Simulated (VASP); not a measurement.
Here is a VASP 6.6.1 calculation.

The input INCAR:

```
ALGO     = Fast           # electronic algorithm
EDIFF    = 1E-6           # SCF threshold, eV
ENCUT    = 520            # plane-wave cutoff, eV
GGA      = PE             # functional
ISIF     = 2              # what is computed and relaxed
ISMEAR   = 0              # smearing method
LASPH    = True           # aspherical terms in the spheres
LCHARG   = False          # write CHGCAR
LREAL    = False          # projectors in reciprocal space
LWAVE    = False          # write WAVECAR
NBANDS   = 24             # bands
NELM     = 60             # most SCF steps
PREC     = Accurate       # precision mode
SIGMA    = 0.1            # smearing width, eV
```

KPOINTS

```
k-points
0
Gamma
  12 12 12
```

Contents of POSCAR:

```
RbOs3
1.0
    4.1400291778      0.0000000000      0.0000000000
    0.0000000000      4.1400291778      0.0000000000
    0.0000000000      0.0000000000      4.1400291778
Rb Os
1 3
Direct
    0.0000000000      0.0000000000      0.0000000000
    0.0000000000      0.5000000000      0.5000000000
    0.5000000000      0.0000000000      0.5000000000
    0.5000000000      0.5000000000      0.0000000000
```

Potentials or basis: VASP PAW PBE potentials, release 64 (Rb_sv, Os).

Launch:

```bash
$ cat potpaw_PBE.64/Rb_sv/POTCAR potpaw_PBE.64/Os/POTCAR > POTCAR
$ mpirun -np 1 vasp_std > vasp.out
```

What does it give for the band gap on the k mesh?

Zero (an odd number of electrons rules out a gap without spin polarisation).

What does it give for the pressure?

0.5 GPa.

Caveat: spin-orbit coupling is left out, which moves the levels of the heavy elements.

The PBE single point behind this (4 atoms in its input) took 99 s (wall time) on one MPI rank of Intel Xeon Platinum 8488C (Sapphire Rapids). The host was shared, so the time is rough.
